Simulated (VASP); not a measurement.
Nb:

```
Nb
1.0
     0.00000    2.11500    2.11500
     2.11500    0.00000    2.11500
     2.11500    2.11500    0.00000
Nb
1
Direct
  0.00000 0.00000 0.00000
```

This isn't the form of Nb at room conditions, which is bcc.

Base run:

| Property | Result |
| --- | --- |
| Program | VASP 6.6.1 |
| Functional | LDA |
| Potentials or basis | VASP PAW LDA potentials, release 64 (Nb_sv) |
| Cutoff | 500 eV |
| k mesh | 13 × 13 × 13 |
| Occupations | fermi-dirac, width 0.05 eV |
| Spin | collinear spin |
| Starting moments | [0.75] μB |
| Fixed moment | 0.75 μB |

Its results: pressure -9.8 GPa; site moments Nb +0.49 μB.

Q: The run is repeated on the same cell with these changes: fixed moment from 0.75 μB to 0.5 μB; moments at the start from [0.75] to [0.5]. What comes out?

A: Pressure -10.5 GPa; site moments Nb +0.33 μB.

Caveats: the cell stands under tension; the total moment is fixed, so each spin has its own Fermi level and the state may be an excited one.

Of two timed runs behind this (LDA single point), the shorter took 23 s of wall time and the longer 27 s, on one MPI rank of Intel Xeon (Emerald Rapids). Launch command: `mpirun -np 1 vasp_std > vasp.out`. The hosts were shared with other jobs, which can slow a run.
